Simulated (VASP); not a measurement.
# TiCo (P4mm) in VASP: single point with PBEsol

Aim: the single point of TiCo with PBEsol.

Program: VASP 6.6.1. These are calculated values, not measurements. Logs are shortened: lines on timing, memory, paths and dates and some standing lists are left out, and cuts for length are marked.

## (1) The cell of the first run

Symmetry: P4mm, No. 99, tetragonal system. Conventional cell: a = 2.939 Å, b = 2.939 Å, c = 2.939 Å, α = 90.00°, β = 90.00°, γ = 90.00°. Ti (site symmetry 4mm) has 8 Co at 2.47 to 2.63 Å and 6 Ti at 2.94 Å within 3.3 Å. Co (site symmetry 4mm) has 8 Ti at 2.47 to 2.63 Å and 6 Co at 2.94 Å within 3.3 Å.

## (2) Single point, PBEsol, collinear spin, ferromagnetic start (atoms displaced along a vibrational mode)

Input file INCAR:

```
PREC     = Accurate       # precision mode
ENCUT    = 520            # plane-wave cutoff, eV
EDIFF    = 1E-6           # SCF threshold, eV
ISMEAR   = 0              # smearing method
SIGMA    = 0.15           # smearing width, eV
LREAL    = F              # projectors in reciprocal space
LASPH    = T              # aspherical terms in the spheres
NELM     = 150            # most SCF steps
ALGO     = Normal         # electronic algorithm
ISIF     = 2              # what is computed and relaxed
LWAVE    = F              # write WAVECAR
LCHARG   = F              # write CHGCAR
ISPIN    = 2              # spin polarisation
MAGMOM   = 0 0.75         # initial moments
LORBIT   = 11             # projections on sites
LMAXMIX  = 4              # l up to which the mixer works
GGA      = PS             # functional
NBANDS   = 22             # bands
```

Input file KPOINTS:

```
Automatic mesh
0
Gamma
  20 20 20
```

Input file POSCAR:

```
TiCo
1.0
    2.9385037636      0.0000000000      0.0000000000
    0.0000000000      2.9385037636      0.0000000000
    0.0000000000      0.0000000000      2.9385037636
Ti Co
1 1
Direct
    0.0000000000      0.0255231934      0.0000000000
    0.5000000000      0.4792694300      0.5000000000
```

Potentials or basis: VASP PAW PBE potentials, release 64 (Ti_sv, Co).

On the command line:

```
$ cat potpaw_PBE.64/Ti_sv/POTCAR potpaw_PBE.64/Co/POTCAR > POTCAR
$ mpirun -np 1 vasp_std > vasp.out
```

OUTCAR:

```text
PREC = Accurate
   ENCUT = 520
   EDIFF = 1E-6
   ISMEAR = 0
   LREAL = F
   LASPH = T
   NELM = 150
   ISIF = 2
   ISPIN = 2
   LORBIT = 11
   GGA = PS

 ion  position               nearest neighbor table
   1  0.000  0.026  0.000-   2 2.47   2 2.47   2 2.47   2 2.47   2 2.63   2 2.63   2 2.63   2 2.63

   2  0.500  0.479  0.500-   1 2.47   1 2.47   1 2.47   1 2.47   1 2.63   1 2.63   1 2.63   1 2.63

  LATTYP: Found a simple cubic cell.
 ALAT       =     2.9385037636

  Lattice vectors:

 A1 = (   2.9385037636,   0.0000000000,   0.0000000000)
 A2 = (   0.0000000000,   2.9385037636,   0.0000000000)
 A3 = (   0.0000000000,   0.0000000000,   2.9385037636)

Analysis of symmetry for initial positions (statically):
=====================================================================
 Subroutine PRICEL returns:
 Original cell was already a primitive cell.

 Routine SETGRP: Setting up the symmetry group for a
 simple cubic supercell.

 Subroutine GETGRP returns: Found  8 space group operations
 (whereof  8 operations were pure point group operations)
 out of a pool of 48 trial point group operations.

The static configuration has the point symmetry C_4v.

Analysis of symmetry for dynamics (positions and initial velocities):
=====================================================================
 Subroutine PRICEL returns:
 Original cell was already a primitive cell.

 Routine SETGRP: Setting up the symmetry group for a
 simple cubic supercell.

 Subroutine GETGRP returns: Found  8 space group operations
 (whereof  8 operations were pure point group operations)
 out of a pool of 48 trial point group operations.

The dynamic configuration has the point symmetry C_4v.

Analysis of structural, dynamic, and magnetic symmetry:
=====================================================================
 Subroutine PRICEL returns:
 Original cell was already a primitive cell.

 Routine SETGRP: Setting up the symmetry group for a
 simple cubic supercell.

 Subroutine GETGRP returns: Found  8 space group operations
 (whereof  8 operations were pure point group operations)
 out of a pool of 48 trial point group operations.

The overall configuration has the point symmetry C_4v.

 Subroutine INISYM returns: Found  8 space group operations
 (whereof  8 operations are pure point group operations),
 and found     1 'primitive' translations

----------------------------------------------------------------------------------------

                                     Primitive cell

  volume of cell :      25.3734

  direct lattice vectors                    reciprocal lattice vectors
     2.938503764  0.000000000  0.000000000     0.340309246  0.000000000  0.000000000
     0.000000000  2.938503764  0.000000000     0.000000000  0.340309246  0.000000000
     0.000000000  0.000000000  2.938503764     0.000000000  0.000000000  0.340309246

  length of vectors
     2.938503764  2.938503764  2.938503764     0.340309246  0.340309246  0.340309246

  position of ions in fractional coordinates (direct lattice)
     0.000000000  0.025523193  0.000000000
     0.500000000  0.479269430  0.500000000

  ion indices of the primitive-cell ions
   primitive index   ion index
                 1           1
                 2           2

----------------------------------------------------------------------------------------

 KPOINTS: Automatic mesh

Automatic generation of k-mesh.
 Grid dimensions read from file:
 generate k-points for:   20   20   20

 Generating k-lattice:

  Cartesian coordinates                     Fractional coordinates (reciprocal lattice)
     0.017015462  0.000000000  0.000000000     0.050000000  0.000000000  0.000000000
     0.000000000  0.017015462  0.000000000     0.000000000  0.050000000  0.000000000
     0.000000000  0.000000000  0.017015462     0.000000000  0.000000000  0.050000000

  Length of vectors
     0.017015462  0.017015462  0.017015462

  Shift w.r.t. Gamma in fractional coordinates (k-lattice)
     0.000000000  0.000000000  0.000000000

 Subroutine IBZKPT returns following result:
 ===========================================

 Found    726 irreducible k-points:

 Following reciprocal coordinates:
            Coordinates               Weight
  0.000000  0.000000  0.000000      1.000000
  0.050000  0.000000  0.000000      4.000000
  0.000000  0.050000  0.000000      2.000000
  0.100000  0.000000  0.000000      4.000000
  0.000000  0.100000  0.000000      2.000000
  0.150000  0.000000  0.000000      4.000000
[... 16 lines left out ...]
  0.050000  0.000000  0.050000      4.000000
  0.100000  0.050000  0.000000      8.000000
 [... further k-points ...]
   k-points           NKPTS =    726   k-points in BZ     NKDIM =    726   number of bands    NBANDS=     22
   number of dos      NEDOS =    301   number of ions     NIONS =      2
   total plane-waves  NPLWV =  13824
   dimension x,y,z NGX =    24 NGY =   24 NGZ =   24
   dimension x,y,z NGXF=    48 NGYF=   48 NGZF=   48
   ions per type =               1   1
   NGX,Y,Z   is equivalent  to a cutoff of  13.58, 13.58, 13.58 a.u.
   NGXF,Y,Z  is equivalent  to a cutoff of  27.16, 27.16, 27.16 a.u.
 SYSTEM =  unknown system
   PREC   = accura    normal or accurate (medium, high low for compatibility)
   ISTART =      0    job   : 0-new  1-cont  2-samecut
   ICHARG =      2    charge: 1-file 2-atom 10-const
   ISPIN  =      2    spin polarized calculation?
   LNONCOLLINEAR =      F non collinear calculations
   LSORBIT =      F    spin-orbit coupling
   LASPH  =      T    aspherical Exc in radial PAW
   ENCUT  =  520.0 eV  38.22 Ry    6.18 a.u.   5.46  5.46  5.46*2*pi/ulx,y,z
   NELM   =    150;   NELMIN=  2; NELMDL= -5     # of ELM steps
   EDIFF  = 0.1E-05   stopping-criterion for ELM
   LREAL  =      F    real-space projection
[... 7 lines left out ...]
   TEBEG  =    0.0;   TEEND  =   0.0 temperature during run
   PSTRESS=    0.0 pullay stress
   NELECT =      21.0000    total number of electrons
   NUPDOWN=      -1.0000    fix difference up-down
   EMIN   =  10.00;   EMAX   =-10.00  energy-range for DOS
   EFERMI =   0.00;   METHOD = LEGACY
   ISMEAR =     0;   SIGMA  =   0.15  broadening in eV -4-tet -1-fermi 0-gaus
   EFERMI_NEDOS =   21; number of points for ismear=-14 and -15
   IALGO  =     38    algorithm
   IMIX   =      4    mixing-type and parameters
     AMIX     =   0.40;   BMIX     =  1.00
     AMIX_MAG =   1.60;   BMIX_MAG =  1.00
  volume/ion in A,a.u.               =      12.69        85.61
  Fermi-wavevector in a.u.,A,eV,Ry     =   1.537051  2.904606 32.144125  2.362527
  Thomas-Fermi vector in A             =   2.643614
   LORBIT       =     11    0 simple, 1 ext, 2 COOP (PROOUT), +10 PAW based schemes
   GGA     = PS    functional components
   LHFCALC =     F    Hartree Fock is set to
   AEXX    =    0.0000 exact exchange contribution
   IVDW    =     0    specifies the selected vdW correction
   LEPSILON=     F    determine dielectric tensor
   LRPA    =     F    only Hartree local field effects (RPA)
 spin polarized calculation
 Gauss-broadening in eV      SIGMA  =   0.15
  energy-cutoff  :      520.00
  volume of cell :       25.37
 maximum number of plane-waves:       711
 NGX is ok and might be reduce to    24

 number of electron      21.0000006 magnetization       0.5604542

 Free energy of the ion-electron system (eV)
  ---------------------------------------------------
  ext. energy  EPLUGINS =         0.00000000
  ---------------------------------------------------
  free energy    TOTEN  =       -16.86520566 eV

  energy without entropy =      -16.83724296  energy(sigma->0) =      -16.85122431

 E-fermi :  10.4000     XC(G=0): -12.9879

 val. band max:       10.3999044178   @ k =   0.5000   0.4000   0.0000
 cond. band min:      10.4001552307   @ k =   0.0500   0.5000   0.4000
 fundamental gap:      0.0002508129
 Fermi energy:        10.3999503860

 spin component 1

 k-point     1 :       0.0000    0.0000    0.0000
  band No.  band energies     occupation
      1     -46.4572      1.00000
      2     -22.6388      1.00000
      3     -22.6338      1.00000
      4     -22.6338      1.00000
      5       2.5088      1.00000
      6       6.1123      1.00000
[... 14 lines left out ...]
     21      30.5438      0.00000
     22      31.7656      0.00000

 k-point     2 :       0.0500    0.0000    0.0000
  band No.  band energies     occupation
      1     -46.4562      1.00000
      2     -22.6429      1.00000
      3     -22.6381      1.00000
      4     -22.6332      1.00000
      5       2.5609      1.00000
      6       6.1369      1.00000
[... 14 lines left out ...]
     21      30.6943      0.00000
     22      31.6311      0.00000

 k-point     3 :       0.0000    0.0500    0.0000
  band No.  band energies     occupation
      1     -46.4562      1.00000
      2     -22.6478      1.00000
      3     -22.6332      1.00000
      4     -22.6332      1.00000
      5       2.5608      1.00000
      6       6.1339      1.00000
[... 14 lines left out ...]
     21      30.6849      0.00000
     22      31.6854      0.00000
[... 476 lines left out ...]
 k-point    23 :       0.0500    0.0000    0.0500
  band No.  band energies     occupation
      1     -46.4552      1.00000
      2     -22.6431      1.00000
      3     -22.6414      1.00000
      4     -22.6375      1.00000
      5       2.6128      1.00000
      6       6.1619      1.00000
[... 14 lines left out ...]
     21      30.8381      0.00000
     22      31.5349      0.00000

 k-point    24 :       0.1000    0.0500    0.0000
  band No.  band energies     occupation
      1     -46.4524      1.00000
      2     -22.6684      1.00000
      3     -22.6451      1.00000
      4     -22.6308      1.00000
      5       2.7667      1.00000
      6       6.2280      1.00000
[... 14 lines left out ...]
     21      31.1191      0.00000
     22      31.3864      0.00000

 [... further k-points ...]

 spin component 2

 k-point     1 :       0.0000    0.0000    0.0000
  band No.  band energies     occupation
      1     -46.4471      1.00000
      2     -22.6272      1.00000
      3     -22.6255      1.00000
      4     -22.6255      1.00000
      5       2.5327      1.00000
      6       6.4811      1.00000
[... 14 lines left out ...]
     21      30.6566      0.00000
     22      31.7356      0.00000

 k-point     2 :       0.0500    0.0000    0.0000
  band No.  band energies     occupation
      1     -46.4462      1.00000
      2     -22.6346      1.00000
      3     -22.6266      1.00000
      4     -22.6249      1.00000
      5       2.5849      1.00000
      6       6.5068      1.00000
[... 14 lines left out ...]
     21      30.8065      0.00000
     22      31.6007      0.00000

 k-point     3 :       0.0000    0.0500    0.0000
  band No.  band energies     occupation
      1     -46.4462      1.00000
      2     -22.6363      1.00000
      3     -22.6248      1.00000
      4     -22.6248      1.00000
      5       2.5848      1.00000
      6       6.5050      1.00000
[... 14 lines left out ...]
     21      30.7970      0.00000
     22      31.6569      0.00000
[... 476 lines left out ...]
 k-point    23 :       0.0500    0.0000    0.0500
  band No.  band energies     occupation
      1     -46.4452      1.00000
      2     -22.6348      1.00000
      3     -22.6331      1.00000
      4     -22.6259      1.00000
      5       2.6368      1.00000
      6       6.5328      1.00000
[... 14 lines left out ...]
     21      30.9499      0.00000
     22      31.5073      0.00000

 k-point    24 :       0.1000    0.0500    0.0000
  band No.  band energies     occupation
      1     -46.4423      1.00000
      2     -22.6602      1.00000
      3     -22.6335      1.00000
      4     -22.6224      1.00000
      5       2.7909      1.00000
      6       6.6032      1.00000
[... 14 lines left out ...]
     21      31.1277      0.00000
     22      31.4566      0.00000

 [... further k-points ...]

------------------------ aborting loop because EDIFF is reached ----------------------------------------

  FORCE on cell =-STRESS in cart. coord.  units (eV):
  Direction    XX          YY          ZZ          XY          YZ          ZX
  --------------------------------------------------------------------------------------
  -------------------------------------------------------------------------------------
  Total        0.1274823     -0.0204671      0.1274823      0.0000000     -0.0000000     -0.0000000
  in kB        8.0497406     -1.2923736      8.0497406      0.0000000     -0.0000000     -0.0000000
  external PRESSURE =       4.9357025 kB  Pullay stress =       0.0000000 kB

 VOLUME and BASIS-vectors are now :
 -----------------------------------------------------------------------------
  energy-cutoff  :      520.00
  volume of cell :       25.37
      direct lattice vectors                 reciprocal lattice vectors
     2.938503764  0.000000000  0.000000000     0.340309246  0.000000000  0.000000000
     0.000000000  2.938503764  0.000000000     0.000000000  0.340309246  0.000000000
     0.000000000  0.000000000  2.938503764     0.000000000  0.000000000  0.340309246

 POSITION                                       TOTAL-FORCE (eV/Angst)
 -----------------------------------------------------------------------------------
      0.00000      0.07500      0.00000        -0.000000     -0.692799      0.000000
      1.46925      1.40834      1.46925         0.000000      0.692799     -0.000000
 -----------------------------------------------------------------------------------
    total drift:                                0.000000     -0.000011      0.000001

  FREE ENERGIE OF THE ION-ELECTRON SYSTEM (eV)
  ---------------------------------------------------
  free  energy   TOTEN  =       -16.8652056594 eV

  energy  without entropy=      -16.8372429620  energy(sigma->0) =      -16.85122431

 total charge

# of ion       s       p       d       tot
------------------------------------------
    1        2.262   6.198   1.909  10.369
    2        0.545   0.482   7.363   8.390
--------------------------------------------------
tot          2.807   6.680   9.272  18.759

 magnetization (x)

# of ion       s       p       d       tot
------------------------------------------
    1       -0.001  -0.006   0.008   0.000
    2        0.021  -0.000   0.557   0.577
--------------------------------------------------
tot          0.020  -0.007   0.565   0.578
```

Run time: 18 min. Hardware: 1 thread of Oxide Virtual Turin-like, shared host; peak memory 0.63 GiB.

Results:

| Property | Result |
| --- | --- |
| Free energy | -16.8652 eV |
| Pressure | 0.5 GPa |
| Largest force | 0.693 eV/Å |
| Net moment | 0.56 μB per cell |
| Site moments | Ti +0.00; Co +0.58 μB |
| Valence electrons inside the program's atomic spheres | Ti 10.37; Co 8.39 |

Forces in eV/Å, atoms in the order of the input:
```
Ti   0.000 -0.693  0.000
Co   0.000  0.693  0.000
```

Stress tensor (GPa, compression positive):
```
 0.80  0.00  0.00
 0.00 -0.13  0.00
 0.00  0.00  0.80
```

Caveat: the cell differs from its parent crystal (atoms displaced along a vibrational mode); the PAW data sets were made with another functional, which shifts forces and pressure a little.
